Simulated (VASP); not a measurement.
Input of a VASP 6.6.1 run:

INCAR

```
PREC     = Accurate       # precision mode
ENCUT    = 600            # plane-wave cutoff, eV
EDIFF    = 1E-6           # SCF threshold, eV
ISMEAR   = 0              # smearing method
SIGMA    = 0.1            # smearing width, eV
LREAL    = F              # projectors in reciprocal space
LASPH    = T              # aspherical terms in the spheres
NELM     = 60             # most SCF steps
ALGO     = Normal         # electronic algorithm
ISIF     = 3              # what is computed and relaxed
LWAVE    = F              # write WAVECAR
LCHARG   = F              # write CHGCAR
GGA      = PE             # functional
IBRION   = 2              # ionic algorithm
NSW      = 90             # ionic steps
EDIFFG   = -0.04          # ionic threshold
```

The input KPOINTS:

```
regular mesh
0
Gamma
  6 6 6
```

Contents of POSCAR:

```
HfB
1.0
    1.6908557600      0.9762160300      2.4797627300
   -1.6908557600      0.9762160300      2.4797627300
    0.0000000000     -1.9524320600      2.4797627300
Hf B
1 1
Direct
    0.4700077800      0.4700077800      0.4700077800
    0.0299922200      0.0299922200      0.0299922200
```

Potentials or basis: VASP PAW PBE potentials, release 64 (Hf_pv, B).

Run with:

```bash
$ cat potpaw_PBE.64/Hf_pv/POTCAR potpaw_PBE.64/B/POTCAR > POTCAR
$ mpirun -np 1 vasp_std > vasp.out
```

Estimate the band gap on the k mesh.

zero (an odd number of electrons rules out a gap without spin polarisation).

What does it give for the space group after relaxing (to 0.1 Å)?

Fm-3m (No. 225).

Forces on the atoms (eV/Å):
```
Hf   0.000  0.000  0.017
B    0.000  0.000 -0.017
```

Caveat: the k points lie up to 0.38 Å⁻¹ apart in the final cell, too coarse for converged energies and pressures of a metal; spin-orbit coupling is left out, which moves the levels of the heavy elements; an odd number of electrons without spin polarisation forces a metal; a magnetic or distorted state may lie lower.

The PBE cell relaxation behind this (2 atoms in its input) took 65 s (wall time) on one MPI rank of AMD EPYC 9R45 (Zen 5). The host was shared with other jobs, which can slow a run.
